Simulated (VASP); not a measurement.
Si (a cell with a defect), 17 atoms in the cell. The cell holds a defect, 17 atoms: a = 7.679 Å, b = 7.679 Å, c = 7.679 Å, α = 60.00°, β = 60.00°, γ = 60.00°. 

| Item | Value |
| --- | --- |
| Program | VASP 6.6.1 |
| Task | single point |
| Functional | PBE |
| Potentials or basis | VASP PAW PBE potentials, release 64 (Si) |
| Cutoff | 400 eV |
| k mesh | 2 × 2 × 2 |
| Occupations | fermi-dirac, width 0.02 eV |
| Spin | no spin polarisation |
| Dipole correction | no |
| Further INCAR settings | ALGO = Normal; EDIFF = 1e-06; NBANDS = 48 |

Potentials or basis: VASP PAW PBE potentials, release 64 (Si).

Command:

```sh
$ cat potpaw_PBE.64/Si/POTCAR > POTCAR
$ mpirun -np 1 vasp_std > vasp.out
```

Hardware: 1 thread of Intel Xeon 8481C, with other jobs on the host.

**Question.** How long does it take, and how much memory?

**Answer.** Run time: 2.2 min on 1 thread of Intel Xeon 8481C, with other jobs on the host, peak memory 0.34 GiB. Counts: scf iterations 14, k points 8.
